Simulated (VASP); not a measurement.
A run of VASP 6.6.1 is set up as follows.

File INCAR:

```
PREC     = Accurate       # precision mode
ENCUT    = 520            # plane-wave cutoff, eV
EDIFF    = 1E-6           # SCF threshold, eV
ISMEAR   = -1             # smearing method
SIGMA    = 0.01           # smearing width, eV
LREAL    = Auto         
LASPH    = T              # aspherical terms in the spheres
NELM     = 120            # most SCF steps
ALGO     = Normal         # electronic algorithm
ISIF     = 2              # what is computed and relaxed
LWAVE    = F              # write WAVECAR
LCHARG   = T              # write CHGCAR
GGA      = PE             # functional
LELF     = T              # ELF
LVHAR    = T            
NELECT   = 136.0        
NBANDS   = 88             # bands
GGA_COMPAT= F
```

KPOINTS

```
Automatic mesh
0
Gamma
  1 1 1
```

POSCAR

```
Si14GeC16
1.0
    6.1879230300      0.0000000600      0.0000000000
   -3.0939615600      5.3588985100      0.0000000000
    0.0000000000      0.0000000000     10.1287833600
Si Ge C
14 1 16
Direct
    0.3113036475      0.1714219778      0.9265472137
   -0.0037165541     -0.0024951023      0.2467540188
    0.3427075807      0.6821694743      0.9443518200
    0.1750080804      0.8171302333      0.4292711025
    0.0472496549      0.5374731378      0.6863552860
    0.0095119343      0.4936092733      0.1861066560
    0.8268298068      0.1834257448      0.9377532979
    0.6804336718      0.3413727571      0.4387211022
    0.4949174512      0.0319522697      0.6827046995
    0.4973362794      0.0071147028      0.1860753590
    0.8334822304      0.6697060867      0.9403822415
    0.6431512513      0.8170468154      0.4295773584
    0.5298939376      0.5214776811      0.6922236117
    0.4870243913      0.4901988657      0.1827008175
    0.1589007888      0.2548473325      0.5484452379
    0.3150635296      0.1897576487      0.7235518561
    0.1622511392      0.3179569434      0.2138394043
   -0.0226274918     -0.0448338401      0.4400767438
   -0.0222415335      0.0004308724     -0.0522373696
    0.3803768121      0.7086627914      0.7521096788
    0.1752682266      0.8268555527      0.2479903964
    0.0166267160      0.4971838884      0.5098726882
    0.0077638620      0.5154266300      0.0047640470
    0.7845805225      0.2760567214      0.7682067750
    0.6761891932      0.3447465848      0.2516560883
    0.5011323403      0.0036714578      0.4963443112
    0.4916850285      0.0156970636      0.0006963324
    0.8027656619      0.5458575016      0.7713166253
    0.6422404548      0.8255075093      0.2453297609
    0.5220455760      0.5087179695      0.5109391539
    0.5013698936      0.5034792066     -0.0040081813
```

Potentials or basis: VASP PAW PBE potentials, release 64 (Si, Ge_d, C).

Run with:

```console
$ cat potpaw_PBE.64/Si/POTCAR potpaw_PBE.64/Ge_d/POTCAR potpaw_PBE.64/C/POTCAR > POTCAR
$ mpirun -np 1 vasp_gam > vasp.out
```

(1) Predict the largest force.

Results:

(1) 0.885 eV/Å.

Caveat: the k points lie up to 1.17 Å⁻¹ apart, too coarse for converged energies, forces and pressures; the cell carries a net charge on a neutralising background, which shifts energy and pressure.

Cost: the PBE single point behind this (31 atoms in its input) took 77 s on one MPI rank of Intel Xeon (Emerald Rapids). The host was shared, so the time is rough.
